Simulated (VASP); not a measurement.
# EuCr2Si2 (P-3m1) in VASP: single point with PBE

Aim: the single point of EuCr2Si2 with PBE.

All numbers are computed with VASP 6.6.1; they aren't measurements. Logs are shortened: lines on timing, memory, paths and dates and some standing lists are left out, and cuts for length are marked.

### 1 The cell of the first run

Symmetry: P-3m1, No. 164, trigonal system. Conventional cell: a = 4.175 Å, b = 4.175 Å, c = 7.248 Å, α = 90.00°, β = 90.00°, γ = 120.00°. Eu (site symmetry -3m) has 6 Si at 3.07 Å and 6 Cr at 3.61 Å within 4.0 Å. Si (site symmetry 3m) has 4 Cr at 2.54 to 2.67 Å and 3 Eu at 3.07 Å within 3.3 Å. Within 3.3 Å of Cr (site symmetry 3m) lie 4 Si at 2.54 to 2.67 Å and 3 Cr at 3.06 Å.

### 2 Single point, PBE, collinear spin, ferrimagnetic start

File POSCAR:

```
EuCr2Si2
1.0
    2.0872953300      3.6152989000      0.0000000000
   -2.0872953300      3.6152989000      0.0000000000
    0.0000000000      0.0000000000      7.2478701600
Eu Si Cr
1 2 2
Direct
    0.0000000000      0.0000000000      0.0000000000
    0.3333300000      0.3333400000      0.2617000000
    0.6666700000      0.6666600000      0.7383000000
    0.3333300000      0.3333400000      0.6298000000
    0.6666700000      0.6666600000      0.3702000000
```

File INCAR.step1:

```
SYSTEM = EuCr2Si2
PREC     = Accurate       ! precision mode
ENCUT    = 520            ! plane-wave cutoff, eV
EDIFF    = 1E-7           ! SCF threshold, eV
ISMEAR   = -1             ! smearing method
SIGMA    = 0.1            ! smearing width, eV
LREAL    = .False.        ! projectors in reciprocal space
LASPH    = .True.         ! aspherical terms in the spheres
NELM     = 150            ! most SCF steps
ALGO     = Normal         ! electronic algorithm
ISIF     = 2              ! what is computed and relaxed
LWAVE    = .False.        ! write WAVECAR
LCHARG   = .True.         ! write CHGCAR
ISPIN    = 2              ! spin polarisation
MAGMOM   = 7 0 0 -3 3     ! initial moments
LMAXMIX  = 6              ! l up to which the mixer works
GGA      = PE             ! functional
NBANDS   = 36             ! bands
KPAR     = 2
```

File KPOINTS.step1:

```
regular mesh
0
Gamma
  7 7 4
  0 0 0
```

File INCAR.step2:

```
SYSTEM = EuCr2Si2
PREC     = Accurate       ! precision mode
ENCUT    = 520            ! plane-wave cutoff, eV
EDIFF    = 1E-7           ! SCF threshold, eV
ISMEAR   = -5             ! smearing method
SIGMA    = 0.1            ! smearing width, eV
LREAL    = .False.        ! projectors in reciprocal space
LASPH    = .True.         ! aspherical terms in the spheres
NELM     = 150            ! most SCF steps
ALGO     = Normal         ! electronic algorithm
ISIF     = 2              ! what is computed and relaxed
LWAVE    = .False.        ! write WAVECAR
LCHARG   = .False.        ! write CHGCAR
ISPIN    = 2              ! spin polarisation
MAGMOM   = 7 0 0 -3 3     ! initial moments
LORBIT   = 10             ! projections on sites
LMAXMIX  = 6              ! l up to which the mixer works
GGA      = PE             ! functional
NBANDS   = 36             ! bands
NEDOS    = 1001           ! points of the DOS
ICHARG   = 11             ! starting density
KPAR     = 2
```

File KPOINTS.step2:

```
regular mesh
0
Gamma
  11 11 6
  0 0 0
```

Potentials or basis: VASP PAW PBE potentials, release 64 (Eu, Si, Cr_pv).

Started as:

```sh
> cat potpaw_PBE.64/Eu/POTCAR potpaw_PBE.64/Si/POTCAR potpaw_PBE.64/Cr_pv/POTCAR > POTCAR
> cp INCAR.step1 INCAR
> cp KPOINTS.step1 KPOINTS
> mpirun -np 2 vasp_std > vasp.out
> cp INCAR.step2 INCAR
> cp KPOINTS.step2 KPOINTS
> mpirun -np 2 vasp_std > vasp.out
```

OUTCAR:

```text
SYSTEM = EuCr2Si2
   PREC = Accurate
   ENCUT = 520
   EDIFF = 1E-7
   ISMEAR = -5
   LREAL = .False.
   LASPH = .True.
   NELM = 150
   ISIF = 2
   ISPIN = 2
   LORBIT = 10
   GGA = PE
   ICHARG = 11

 ion  position               nearest neighbor table
   1  0.000  0.000  0.000-   3 3.07   2 3.07   3 3.07   2 3.07   3 3.07   2 3.07
   2  0.333  0.333  0.262-   5 2.54   5 2.54   5 2.54   4 2.67   1 3.07   1 3.07   1 3.07
   3  0.667  0.667  0.738-   4 2.54   4 2.54   4 2.54   5 2.67   1 3.07   1 3.07   1 3.07
   4  0.333  0.333  0.630-   3 2.54   3 2.54   3 2.54   2 2.67   5 3.06   5 3.06   5 3.06
   5  0.667  0.667  0.370-   2 2.54   2 2.54   2 2.54   3 2.67   4 3.06   4 3.06   4 3.06

  LATTYP: Found a hexagonal cell.
 ALAT       =     4.1745883547
 C/A-ratio  =     1.7361879889

  Lattice vectors:

 A1 = (   2.0872953300,  -3.6152989000,   0.0000000000)
 A2 = (   2.0872953300,   3.6152989000,   0.0000000000)
 A3 = (   0.0000000000,   0.0000000000,   7.2478701600)

Analysis of symmetry for initial positions (statically):
=====================================================================
 Subroutine PRICEL returns:
 Original cell was already a primitive cell.

 Routine SETGRP: Setting up the symmetry group for a
 hexagonal supercell.

 Subroutine GETGRP returns: Found  4 space group operations
 (whereof  4 operations were pure point group operations)
 out of a pool of 24 trial point group operations.

The static configuration has the point symmetry C_2h.

Analysis of symmetry for dynamics (positions and initial velocities):
=====================================================================
 Subroutine PRICEL returns:
 Original cell was already a primitive cell.

 Routine SETGRP: Setting up the symmetry group for a
 hexagonal supercell.

 Subroutine GETGRP returns: Found  4 space group operations
 (whereof  4 operations were pure point group operations)
 out of a pool of 24 trial point group operations.

The dynamic configuration has the point symmetry C_2h.

Analysis of structural, dynamic, and magnetic symmetry:
=====================================================================
 Subroutine PRICEL returns:
 Original cell was already a primitive cell.

 Routine SETGRP: Setting up the symmetry group for a
 hexagonal supercell.

 Subroutine GETGRP returns: Found  2 space group operations
 (whereof  2 operations were pure point group operations)
 out of a pool of 24 trial point group operations.

The overall configuration has the point symmetry C_1h.

 Subroutine INISYM returns: Found  2 space group operations
 (whereof  2 operations are pure point group operations),
 and found     1 'primitive' translations

----------------------------------------------------------------------------------------

                                     Primitive cell

  volume of cell :     109.3877

  direct lattice vectors                    reciprocal lattice vectors
     2.087295330  3.615298900  0.000000000     0.239544444  0.138301151  0.000000000
    -2.087295330  3.615298900  0.000000000    -0.239544444  0.138301151  0.000000000
     0.000000000  0.000000000  7.247870160     0.000000000  0.000000000  0.137971567

  length of vectors
     4.174588355  4.174588355  7.247870160     0.276602150  0.276602150  0.137971567

  position of ions in fractional coordinates (direct lattice)
     0.000000000  0.000000000  0.000000000
     0.333330000  0.333340000  0.261700000
     0.666670000  0.666660000  0.738300000
     0.333330000  0.333340000  0.629800000
     0.666670000  0.666660000  0.370200000

  ion indices of the primitive-cell ions
   primitive index   ion index
                 1           1
                 2           2
                 3           3
                 4           4
[... 25 lines left out ...]
 Subroutine IBZKPT returns following result:
 ===========================================

 Found    204 irreducible k-points:

 Following reciprocal coordinates:
            Coordinates               Weight
  0.000000  0.000000  0.000000      1.000000
  0.090909  0.000000  0.000000      4.000000
  0.000000  0.090909  0.000000      2.000000
  0.181818  0.000000  0.000000      4.000000
  0.000000  0.181818  0.000000      2.000000
  0.272727  0.000000  0.000000      4.000000
[... 16 lines left out ...]
 -0.454545  0.090909  0.000000      4.000000
 -0.090909  0.454545  0.000000      2.000000
 [... further k-points ...]
   k-points           NKPTS =    204   k-points in BZ     NKDIM =    204   number of bands    NBANDS=     36
   number of dos      NEDOS =   1001   number of ions     NIONS =      5
   total plane-waves  NPLWV =  55296
   dimension x,y,z NGX =    32 NGY =   32 NGZ =   54
   dimension x,y,z NGXF=    64 NGYF=   64 NGZF=  108
   ions per type =               1   2   2
   NGX,Y,Z   is equivalent  to a cutoff of  12.74, 12.74, 12.39 a.u.
   NGXF,Y,Z  is equivalent  to a cutoff of  25.49, 25.49, 24.77 a.u.
 SYSTEM =  EuCr2Si2
   PREC   = accura    normal or accurate (medium, high low for compatibility)
   ISTART =      0    job   : 0-new  1-cont  2-samecut
   ICHARG =     11    charge: 1-file 2-atom 10-const
   ISPIN  =      2    spin polarized calculation?
   LNONCOLLINEAR =      F non collinear calculations
   LSORBIT =      F    spin-orbit coupling
   LASPH  =      T    aspherical Exc in radial PAW
   ENCUT  =  520.0 eV  38.22 Ry    6.18 a.u.   7.76  7.76 13.48*2*pi/ulx,y,z
   NELM   =    150;   NELMIN=  2; NELMDL=  0     # of ELM steps
   EDIFF  = 0.1E-06   stopping-criterion for ELM
   LREAL  =      F    real-space projection
   EDIFFG = 0.1E-05   stopping-criterion for IOM
   NSW    =      0    number of steps for IOM
   IBRION =     -1    ionic relax: 0-MD 1-quasi-New 2-CG
   NFREE  =      0    steps in history (QN), initial steepest desc. (CG)
   ISIF   =      2    stress and relaxation
   ISYM   =      2    0-nonsym 1-usesym 2-fastsym
   POTIM  = 0.5000    time-step for ionic-motion
   TEBEG  =    0.0;   TEEND  =   0.0 temperature during run
   PSTRESS=    0.0 pullay stress
   NELECT =      49.0000    total number of electrons
   NUPDOWN=      -1.0000    fix difference up-down
   EMIN   =  10.00;   EMAX   =-10.00  energy-range for DOS
   EFERMI =   0.00;   METHOD = LEGACY
   ISMEAR =    -5;   SIGMA  =   0.10  broadening in eV -4-tet -1-fermi 0-gaus
   EFERMI_NEDOS =   21; number of points for ismear=-14 and -15
   IALGO  =     38    algorithm
   IMIX   =      4    mixing-type and parameters
     AMIX     =   0.40;   BMIX     =  1.00
     AMIX_MAG =   1.60;   BMIX_MAG =  1.00
  volume/ion in A,a.u.               =      21.88       147.64
  Fermi-wavevector in a.u.,A,eV,Ry     =   1.252614  2.367098 21.348119  1.569043
  Thomas-Fermi vector in A             =   2.386506
   LORBIT       =     10    0 simple, 1 ext, 2 COOP (PROOUT), +10 PAW based schemes
   GGA     = PE    functional components
   LHFCALC =     F    Hartree Fock is set to
   AEXX    =    0.0000 exact exchange contribution
   IVDW    =     0    specifies the selected vdW correction
   LEPSILON=     F    determine dielectric tensor
   LRPA    =     F    only Hartree local field effects (RPA)
 spin polarized calculation
 Fermi weights with tetrahedron method with Bloechl corrections
  energy-cutoff  :      520.00
  volume of cell :      109.39
 maximum number of plane-waves:      2968

 number of electron      49.0000003 magnetization       6.8285853

 Free energy of the ion-electron system (eV)
  ---------------------------------------------------
  ext. energy  EPLUGINS =         0.00000000
  ---------------------------------------------------
  free energy    TOTEN  =       -40.91433939 eV

  energy without entropy =      -40.91433939  energy(sigma->0) =      -40.91433939

 E-fermi :   4.4873     XC(G=0): -10.1251

 val. band max:        4.5255193747   @ k =   0.1818   0.3636   0.0000
 cond. band min:       4.4622666001   @ k =   0.2727   0.0000   0.3333
 fundamental gap:     -0.0632527746
 Fermi energy:         4.4873042159

 spin component 1

 k-point     1 :       0.0000    0.0000    0.0000
  band No.  band energies     occupation
      1     -39.3750      1.00000
      2     -39.3750      1.00000
      3     -39.3614      1.00000
      4     -36.5015      1.00000
      5     -36.5015      1.00000
      6     -36.4864      1.00000
[... 925 lines left out ...]
     35       7.1766      0.00000
     36       8.4831      0.00000

 [... further k-points ...]

 spin component 2

 k-point     1 :       0.0000    0.0000    0.0000
  band No.  band energies     occupation
      1     -39.4143      1.00000
      2     -39.4143      1.00000
      3     -39.3828      1.00000
      4     -36.4447      1.00000
      5     -36.4446      1.00000
      6     -36.2894      1.00000
[... 925 lines left out ...]
     35       9.0015      0.00000
     36       9.1599      0.00000

 [... further k-points ...]

------------------------ aborting loop because EDIFF is reached ----------------------------------------

  FORCE on cell =-STRESS in cart. coord.  units (eV):
  Direction    XX          YY          ZZ          XY          YZ          ZX
  --------------------------------------------------------------------------------------
  -------------------------------------------------------------------------------------
  Total       -4.7248236     -4.7253527     -3.5819685     -0.0004642     -0.0010633      0.0018417
  in kB      -69.2034381    -69.2111872    -52.4642939     -0.0067991     -0.0155744      0.0269755
  external PRESSURE =     -63.6263064 kB  Pullay stress =       0.0000000 kB

 VOLUME and BASIS-vectors are now :
 -----------------------------------------------------------------------------
  energy-cutoff  :      520.00
  volume of cell :      109.39
      direct lattice vectors                 reciprocal lattice vectors
     2.087295330  3.615298900  0.000000000     0.239544444  0.138301151  0.000000000
    -2.087295330  3.615298900  0.000000000    -0.239544444  0.138301151  0.000000000
     0.000000000  0.000000000  7.247870160     0.000000000  0.000000000  0.137971567

 POSITION                                       TOTAL-FORCE (eV/Angst)
 -----------------------------------------------------------------------------------
      0.00000      0.00000      0.00000         0.000040     -0.000023      0.058687
     -0.00002      2.41021      1.89677         0.000543     -0.000314      0.547196
      0.00002      4.82039      5.35110        -0.000226      0.000130     -0.619523
     -0.00002      2.41021      4.56471         0.000020     -0.000012     -0.444943
      0.00002      4.82039      2.68316        -0.000378      0.000218      0.458582
 -----------------------------------------------------------------------------------
    total drift:                                0.000034     -0.000020     -0.017405

  FREE ENERGIE OF THE ION-ELECTRON SYSTEM (eV)
  ---------------------------------------------------
  free  energy   TOTEN  =       -40.9143393888 eV

  energy  without entropy=      -40.9143393888  energy(sigma->0) =      -40.91433939

 total charge

# of ion       s       p       d       f       tot
--------------------------------------------------
    1        2.042   5.739   0.403   6.650  14.834
    2        0.784   0.892   0.000   0.000   1.676
    3        0.787   0.884   0.000   0.000   1.671
    4        0.299   6.198   4.000   0.000  10.497
    5        0.299   6.200   3.999   0.000  10.498
--------------------------------------------------
tot          4.210  19.914   8.402   6.650  39.175

 magnetization (x)

# of ion       s       p       d       f       tot
--------------------------------------------------
    1       -0.011  -0.106   0.094   6.621   6.599
    2       -0.020  -0.130   0.000   0.000  -0.150
    3        0.008   0.122   0.000   0.000   0.130
    4       -0.053  -0.019  -2.863   0.000  -2.935
    5        0.046   0.019   2.909   0.000   2.975
--------------------------------------------------
tot         -0.030  -0.113   0.140   6.621   6.619
```

Wall time 16 min (2 MPI ranks of AMD EPYC 9R45 (Zen 5), shared host); peak memory 1.2 GiB.

Results:

- Net moment: 6.83 μB per cell
- Site moments: Eu +6.60; Si -0.15, +0.13; Cr -2.94, +2.98 μB
- Valence electrons inside the program's atomic spheres: Eu 14.83; Si 1.68, 1.67; Cr 10.50

Levels at points of the mesh, in eV from the Fermi level:
Spin up:
```
           k point  band 26  band 27  band 28  band 29  band 30  band 31
(0.00, 0.00, 0.00)    -0.23    -0.23     0.93     1.47     1.47     1.93
(0.00, 0.00, 0.50)    -0.06    -0.06     0.14     1.07     1.07     1.78
```
Spin down:
```
           k point  band 19  band 20  band 21  band 22  band 23  band 24
(0.00, 0.00, 0.00)    -0.56    -0.56     0.92     1.49     1.49     2.19
(0.00, 0.00, 0.50)    -0.40    -0.40     0.22     1.24     1.24     2.07
```

Caveat: spin-orbit coupling is left out, which moves the levels of the heavy elements; semilocal functionals describe open f shells poorly, which spoils levels, moments and volumes. The state reached can hang on the start; a lower one may exist.
